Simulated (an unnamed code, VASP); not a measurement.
# Sr3Re in VASP and in the unnamed code

The input INCAR:

```
SYSTEM = Sr3Re
PREC = Accurate
ENCUT = 600
EDIFF = 1E-6
ISMEAR = 0
SIGMA = 0.1
LREAL = .FALSE.
LASPH = .TRUE.
NELM = 100
ALGO = Fast
ISIF = 3
LWAVE = .FALSE.
LCHARG = .FALSE.
GGA = PE
IBRION = 2
NSW = 100
EDIFFG = -0.01
```

File KPOINTS:

```
Automatic mesh
0
G
  10 10 10
  0 0 0
```

The input POSCAR:

```
Sr3Re
1.0
    5.0546819719      0.0000000000      0.0000000000
    0.0000000000      5.0546819719      0.0000000000
    0.0000000000      0.0000000000      5.0546819719
Sr Re
3 1
Direct
    0.0000000000      0.5000000000      0.5000000000
    0.5000000000      0.0000000000      0.5000000000
    0.5000000000      0.5000000000      0.0000000000
    0.0000000000      0.0000000000      0.0000000000
```

Input for the unnamed code:

```yaml
crystal:
  lattice:
    - [5.0546819719, 0.0, 0.0]
    - [0.0, 5.0546819719, 0.0]
    - [0.0, 0.0, 5.0546819719]
  atoms:
    - { symbol: Sr, position: [0.0, 0.5, 0.5] }
    - { symbol: Sr, position: [0.5, 0.0, 0.5] }
    - { symbol: Sr, position: [0.5, 0.5, 0.0] }
    - { symbol: Re, position: [0.0, 0.0, 0.0] }
basis:
  ecutwfc: 420
kpoints:
  mp_grid: { grid: [10, 10, 10] }
hamiltonian:
  xc: pbe
scf:
  occupations: { method: gaussian, width: 0.1 }
output:
  forces: true
  stress: true
  eigenvalues: true
relax:
  adjacent_minimum: "off"
  f_tol: 0.01
  max_steps: 80
  cell: { stress_tol: 0.05 }
```

Alike in both runs: task relaxation of cell and atoms; functional PBE; k mesh 10 × 10 × 10; occupations gaussian, width 0.1 eV; no spin polarisation.

|  | VASP | unnamed code |
| --- | --- | --- |
| version | VASP 6.6.1 | unnamed code |
| potentials or method | VASP PAW PBE potentials, release 64 (Sr_sv, Re) | scalar-relativistic, plane waves, PAW |
| plane-wave cutoff (eV) | 600 | 420 |
| valence electrons in the cell | 37 | 45 |

```csv
,VASP,unnamed code,unnamed code less VASP
"gap on the k mesh at the Fermi level, each at its own relaxed structure (eV)",none,none,-
relaxed volume (Å³/atom),32.51,32.42,-0.088
relaxed length of the cell vector where the two differ most in proportion (Å),5.066,5.062,-0.0046
```

A gap of «none» marks a metal or a gap that the smearing closes. VASP's potentials hold 37 valence electrons a cell and the unnamed code's 45, so a difference there can come from the potentials and not from the codes.

Neither program's run includes spin-orbit coupling.

Cost of the runs:

|  | VASP | unnamed code |
| --- | --- | --- |
| wall time | not given | 33 s |
| run on | 1 core | 1 thread |
| processor | Intel Xeon 6975P-C (Granite Rapids) | Arm Neoverse V2 |
| launch command | `mpirun -np 1 vasp_std > vasp.out` | `dft run input.yaml --threads 1 --pin off --max-ram 2560MiB --backend cpu --events-out ev --progress --plain --runs-dir out` |

Each run was timed once on a shared host, so it is rough. The unnamed code's time covers its whole relaxation, of 3 steps. The unnamed code was a development build. These times show the scale of the cost.
